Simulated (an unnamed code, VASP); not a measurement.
# One calculation of Mn, two programs

Contents of INCAR:

```
ALGO = Normal
EDIFF = 1E-7
ENCUT = 520
GGA = CA
ISIF = 2
ISMEAR = -1
LASPH = T
LCHARG = F
LREAL = F
LWAVE = F
NBANDS = 12
NELM = 80
PREC = Accurate
SIGMA = 0.1
```

The input KPOINTS:

```
k-points
0
Gamma
  16 16 16
```

File POSCAR:

```
Mn
1.0
    2.1686634284      0.0000000000      0.0000000000
    0.0000000000      2.1686634284      0.0000000000
    0.0000000000      0.0000000000      2.1686634284
Mn
1
Direct
    0.0000000000      0.0000000000      0.0000000000
```

Input for the unnamed code:

```yaml
crystal:
  lattice:
    - [2.1686634284, 0.0, 0.0]
    - [0.0, 2.1686634284, 0.0]
    - [0.0, 0.0, 2.1686634284]
  atoms:
    - { symbol: Mn, position: [0.0, 0.0, 0.0] }
hamiltonian:
  xc: lda
  pseudopotentials:
    kind: paw
    paw:
      Mn: "pseudopotentials/Mn.paw"
basis:
  ecutwfc: 420
  fft_grid_basis: typed
kpoints:
  mp_grid: { grid: [16, 16, 16], shift: [0, 0, 0] }
magnetization:
  spin_polarized: false
scf:
  occupations: { method: fermi_dirac, width: 0.1 }
  lower_state_search: "off"
output:
  stress: true
  write_density: true
  write_potential: true
  elf: true
  volumetric_format: npy
```

Alike in both runs: task single point; functional LDA; k mesh 16 × 16 × 16; occupations fermi-dirac, width 0.1 eV; no spin polarisation.

|  | VASP | unnamed code |
| --- | --- | --- |
| version | VASP 6.6.1 | unnamed code |
| potentials or method | VASP PAW LDA potentials, release 64 (Mn_pv), cutoff 520 eV | plane waves (420 eV) with PAW, scalar-relativistic |
| valence electrons in the cell | 13 | 15 |

The unnamed code gave:

| Property | Result |
| --- | --- |
| pressure (GPa) | 25.0 |

Question: Which values does VASP return?

Answer: Pressure (GPa): 26.6.

LDA's correlation is that of Perdew and Zunger in VASP and of Perdew and Wang (1992) in the unnamed code. VASP's potentials hold 13 valence electrons a cell and the unnamed code's 15, so a difference there can come from the potentials and not from the codes.

How long it took:

- unnamed code: 0.95 s of wall time on 2 threads of an Arm Neoverse V2, started by `dft run input.yaml --threads 2 --pin off --max-ram 5120MiB --backend cpu --events-out ev --progress --plain --runs-dir out`.

Each run was timed once on a shared host, so it is rough. A run may also have computed things that aren't shown. The unnamed code was a development build.
